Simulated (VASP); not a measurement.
**ScF3: vibrations by perturbation theory with LDA**

The system is ScF3.

```
Sc F
1.0
     3.95000    0.00000    0.00000
     0.00000    3.95000    0.00000
     0.00000    0.00000    3.95000
Sc F
1 3
Direct
  0.00000 0.00000 0.00000
  0.50000 0.00000 0.00000
  0.00000 0.50000 0.00000
  0.00000 0.00000 0.50000
```

```json
{"Program": "VASP 6.6.1", "Task": "vibrations by perturbation theory", "Functional": "LDA", "Potentials or basis": "VASP PAW LDA potentials, release 64 (Sc_sv, F)", "Cutoff": "600 eV", "k mesh": "2 × 2 × 2", "Occupations": "gaussian, width 0.01 eV", "Spin": "no spin polarisation", "Dipole correction": "no", "Further INCAR settings": "ALGO = Normal; EDIFF = 1e-08; IBRION = 8; NSW = 1"}
```

The highest phonon frequency at Γ, LO-TO splitting left out is 518 cm⁻¹ and the most unstable mode is 97i cm⁻¹.

Phonon frequencies in cm⁻¹ (negative: imaginary):
```tsv
q point	frequencies
(0.000, 0.000, 0.000)	-97 -97 -97 -88 -88 -88 1 1 1 518 518 518
```

It took 59 s on 1 thread of Intel(R) Xeon(R) Processor (Emerald Rapids) (shared host), peak memory 0.2 GiB.

Caveat: the k points lie up to 0.80 Å⁻¹ apart; the cell stands under pressure or tension, which shifts response properties; some modes are imaginary.
